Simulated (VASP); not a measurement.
**Al17N16 (a cell with a defect): single point with PBE**

Al17N16 (a cell with a defect):

```xyz
33
Lattice="6.2595 0.0000 0.0000 -3.1298 5.4209 0.0000 0.0000 0.0000 10.0348" Properties=species:S:1:pos:R:3 pbc="T T T"
Al    1.6819    1.0335    2.9211
Al   -0.0143    1.8256    5.1394
Al    1.5893    0.9865    7.4120
Al    0.0272    1.8653    9.9117
Al   -0.0095    3.6232    2.6013
Al   -1.5567    4.5163    4.9476
Al    0.0119    3.6107    7.5093
Al   -1.6497    4.5694    9.3732
Al    4.6727    0.9198    2.5813
Al    3.2239    1.7562    5.2007
Al    4.7127    0.8966    7.6174
Al    3.1043    1.8251   10.0082
Al    3.0790    3.4533    2.9207
Al    1.5448    4.5259    5.1392
Al    3.0730    3.5566    7.4116
Al    1.5314    4.4701    9.9120
Al    0.3886   -0.2203    1.3438
N     1.6025    0.9837    4.7845
N     0.0925    1.6899    1.9369
N     1.5839    1.0463    9.2948
N    -0.0427    1.8279    7.0125
N     0.0597    3.5830    4.5159
N    -1.6766    4.5858    2.8335
N    -0.0464    3.6444    9.4451
N    -1.5847    4.5323    7.1464
N     4.7358    0.8833    4.4587
N     3.1329    1.8089    2.0537
N     4.7110    0.8977    9.5816
N     3.2242    1.7559    7.0143
N     3.0823    3.5466    4.7842
N     1.7156    4.5014    1.9370
N     3.0183    3.5309    9.2942
N     1.5285    4.5494    7.0122
```

```yaml
Program: VASP 6.6.1
Task: single point
Functional: PBE
Potentials_or_basis: VASP PAW PBE potentials, release 64 (Al, N)
Cutoff: 520 eV
k_mesh: 1 × 1 × 1
Occupations: fermi-dirac, width 0.01 eV
Spin: no spin polarisation
```

| Item | Value |
| --- | --- |
| Largest force | 0.014 eV/Å |

Forces in eV/Å, atoms in the order of the input:
```
Al  -0.007 -0.010 -0.005
Al   0.004  0.000 -0.005
Al  -0.003 -0.006  0.002
Al   0.002 -0.002  0.006
Al   0.001  0.000 -0.007
Al   0.000  0.001 -0.009
Al   0.002 -0.001  0.001
Al   0.001  0.000 -0.001
Al   0.004 -0.001 -0.005
Al  -0.007  0.003 -0.005
Al   0.003 -0.001  0.002
Al  -0.004  0.001 -0.002
Al   0.007  0.011 -0.006
Al   0.001 -0.005 -0.002
Al   0.004  0.003  0.003
Al   0.001  0.000  0.004
Al  -0.001  0.002  0.001
N    0.000  0.003 -0.001
N   -0.004  0.010  0.000
N    0.001  0.003  0.003
N    0.001 -0.003  0.003
N    0.004 -0.002  0.013
N    0.006 -0.004  0.005
N    0.002 -0.001  0.002
N   -0.002  0.001 -0.006
N   -0.001  0.001  0.006
N    0.002 -0.002 -0.005
N   -0.004  0.002  0.000
N    0.000  0.000  0.002
N   -0.002 -0.001  0.000
N   -0.010 -0.001  0.000
N   -0.002 -0.002  0.004
N    0.003  0.001  0.003
```

Levels at points of the mesh, in eV from the Fermi level:
```
           k point  band 61  band 62  band 63  band 64  band 65  band 66  band 67  band 68  band 69  band 70
(0.00, 0.00, 0.00)    -3.09    -2.76    -2.69    -2.51    -0.24     1.06     1.44     1.65     2.10     2.30
```

Wall time 2.5 min on 1 thread of Intel(R) Xeon(R) Processor (Emerald Rapids), with other jobs on the host, peak memory 0.4 GiB.

Caveat: the k points lie up to 1.16 Å⁻¹ apart, too coarse for converged energies, forces and pressures; the cell carries a net charge on a neutralising background, which shifts energy and pressure; the cell is charged against a uniform background, so pressure and absolute levels hang on convention.
